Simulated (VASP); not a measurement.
## Si2Mo: single point with PBE

Crystal: Si2Mo.

```
CELL_PARAMETERS angstrom
3.21685 0.00000 0.00000
0.00000 3.21685 0.00000
0.00000 0.00000 7.87302
ATOMIC_POSITIONS crystal
Si 0.00000 0.00000 0.33510
Si 0.50000 0.50000 0.16490
Si 0.50000 0.50000 0.83510
Si 0.00000 0.00000 0.66490
Mo 0.00000 0.00000 0.00000
Mo 0.50000 0.50000 0.50000
```

```json
{"Program": "VASP 6.6.1", "Task": "single point", "Functional": "PBE", "Potentials or basis": "VASP PAW PBE potentials, release 64 (Si, Mo_sv)", "Cutoff": "520 eV", "k mesh": "12 × 12 × 6", "Occupations": "gaussian, width 0.1 eV", "Spin": "no spin polarisation", "Dipole correction": "no", "Further INCAR settings": "ALGO = Normal; EDIFF = 1e-07; NBANDS = 31"}
```

```yaml
Pressure: 0.2 GPa
Largest_force: 0.008 eV/Å
Band_gap_on_the_k_mesh: zero (bands 22 and 23 overlap by 0.84 eV)
```

Forces on the atoms (eV/Å):
```
Si   0.000  0.000  0.008
Si   0.000  0.000 -0.008
Si   0.000  0.000  0.008
Si   0.000  0.000 -0.008
Mo   0.000  0.000  0.000
Mo   0.000  0.000  0.000
```

Stress tensor (GPa, compression positive):
```
0.19 0.00 0.00
0.00 0.19 0.00
0.00 0.00 0.09
```

Levels at points of the mesh, in eV from the Fermi level:
```csv
k point,band 18,band 19,band 20,band 21,band 22,band 23,band 24,band 25,band 26,band 27
"(0.00, 0.00, 0.00)",-2.17,-0.58,-0.58,-0.50,-0.50,0.34,0.48,3.05,3.23,3.45
"(0.50, 0.00, 0.00)",-2.51,-2.38,-2.38,-0.70,-0.70,1.83,1.83,3.24,3.24,3.49
"(0.50, 0.50, 0.00)",-4.41,-3.01,-3.01,-1.23,-1.23,2.25,2.25,2.66,2.66,3.08
"(0.00, 0.00, 0.50)",-2.06,-2.06,-2.06,0.41,0.41,1.65,1.65,1.65,1.65,1.89
"(0.50, 0.00, 0.50)",-2.56,-2.54,-2.54,-0.51,-0.51,2.20,2.20,3.05,3.05,3.95
"(0.50, 0.50, 0.50)",-2.73,-2.07,-2.07,-2.07,-2.07,0.25,0.25,2.25,2.25,3.97
```

Wall time 89 s on 1 thread of Intel(R) Xeon(R) 6975P-C (Granite Rapids), with other jobs on the host, peak memory 0.33 GiB.
